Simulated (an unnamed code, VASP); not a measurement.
Two plane-wave programs on Nb2As

INCAR

```
PREC = Accurate
ENCUT = 520
EDIFF = 1E-6
ISMEAR = 0
SIGMA = 0.1
LREAL = False
LASPH = True
NELM = 60
ALGO = Normal
ISIF = 2
LWAVE = False
LCHARG = False
GGA = PE
NBANDS = 22
```

The input KPOINTS:

```
regular mesh
0
Gamma
  6 6 6
```

The input POSCAR:

```
Nb2As
1.0
    0.0000000000      3.1312432500      3.1312432500
    3.1312432500      0.0000000000      3.1312432500
    3.1312432500      3.1312432500      0.0000000000
Nb As
2 1
Direct
    0.2500000000      0.2500000000      0.2500000000
    0.7500000000      0.7500000000      0.7500000000
    0.5000000000      0.5000000000      0.5000000000
```

Input for the unnamed code:

```yaml
crystal:
  lattice:
    - [0.0, 3.13124325, 3.13124325]
    - [3.13124325, 0.0, 3.13124325]
    - [3.13124325, 3.13124325, 0.0]
  atoms:
    - { symbol: Nb, position: [0.25, 0.25, 0.25] }
    - { symbol: Nb, position: [0.75, 0.75, 0.75] }
    - { symbol: As, position: [0.5, 0.5, 0.5] }
basis:
  ecutwfc: 420
kpoints:
  mp_grid: { grid: [6, 6, 6] }
hamiltonian:
  xc: pbe
scf:
  occupations: { method: gaussian, width: 0.1 }
  lower_state_search: "off"
output:
  forces: true
  stress: true
  eigenvalues: true
```

Alike in both runs: task single point; functional PBE; k mesh 6 × 6 × 6; occupations gaussian, width 0.1 eV; no spin polarisation.

|  | VASP | unnamed code |
| --- | --- | --- |
| version | VASP 6.6.1 | unnamed code |
| potentials or method | VASP PAW PBE potentials, release 64 (Nb_sv, As), cutoff 520 eV | scalar-relativistic, plane waves, PAW |
| valence electrons in the cell | 31 | 41 |

|  | VASP | unnamed code | unnamed code less VASP |
| --- | --- | --- | --- |
| gap on the k mesh at the Fermi level (eV) | none | none | - |
| pressure (GPa) | -9.2 | -9.1 | +0.06 |

A gap of «none» marks a metal or a gap that the smearing closes. VASP's potentials hold 31 valence electrons a cell and the unnamed code's 41, so a difference there can come from the potentials and not from the codes.

How long it took:

|  | unnamed code | VASP |
| --- | --- | --- |
| wall time | 1.7 s | not given |
| run on | 1 thread | 1 core |
| processor | Arm Neoverse V2 | Intel Xeon Platinum 8259CL (Skylake/Cascade Lake) |
| launch command | `dft run input.yaml --threads 1 --pin off --max-ram 2048MiB --backend cpu --events-out ev --progress --plain --runs-dir out` | `mpirun -np 1 vasp_std > vasp.out` |

Each time is that of a single run on a shared host, so it is rough. A run may also have computed things that aren't shown. The unnamed code was a development build. These times show the scale of the cost.
